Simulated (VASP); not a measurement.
Here is a VASP 6.6.1 calculation.

Contents of INCAR:

```
SYSTEM = LuAlAs2
PREC = Accurate ; ENCUT = 520
EDIFF = 1E-6 ; ISMEAR = -1
SIGMA = 0.02 ; LREAL = .FALSE.
LASPH = .TRUE. ; NELM = 100
ALGO = Normal ; ISIF = 2
LWAVE = .FALSE. ; LCHARG = .FALSE.
GGA = PS ; NBANDS = 27
```

The input KPOINTS:

```
Automatic mesh
0
G
  4 4 4
  0 0 0
```

The input POSCAR:

```
LuAlAs2
1.0
    1.9381967298      1.1190184037      6.3072704761
   -1.9381967298      1.1190184037      6.3072704761
    0.0000000000     -2.2380368074      6.3072704761
Al Lu As
1 1 2
Direct
    1.0022061336      0.0177941951     -0.0130385972
    0.4960626639      0.4938327561      0.5086244288
    0.2587571046      0.2580239489      0.2535429747
    0.7496430169      0.7499706410      0.7310117851
```

Potentials or basis: VASP PAW PBE potentials, release 64 (Al, Lu, As).

Launch:

```bash
$ cat potpaw_PBE.64/Al/POTCAR potpaw_PBE.64/Lu/POTCAR potpaw_PBE.64/As/POTCAR > POTCAR
$ mpirun -np 1 vasp_std > vasp.out
```

Problem. Predict the band gap on the k mesh.

Solution. Zero (band 19 reaches 5.50 eV, above the bottom of band 20 at 4.67 eV).

Problem. What does it give for the largest force?

Solution. 0.309 eV/Å.

Problem. Estimate the pressure.

Solution. -0.8 GPa.

Stress tensor (GPa, compression positive):
```
-0.54 -0.04 -0.11
-0.04 -0.73  0.43
-0.11  0.43 -1.04
```

Caveat: the k points lie up to 0.48 Å⁻¹ apart; the PAW data sets were made with another functional, which shifts forces and pressure a little; spin-orbit coupling is left out, which moves the levels of the heavy elements.

The PBEsol single point behind this (4 atoms in its input) needed 97 s of wall time on one MPI rank of Intel Xeon 6975P-C (Granite Rapids). The host was shared, so the time is rough.
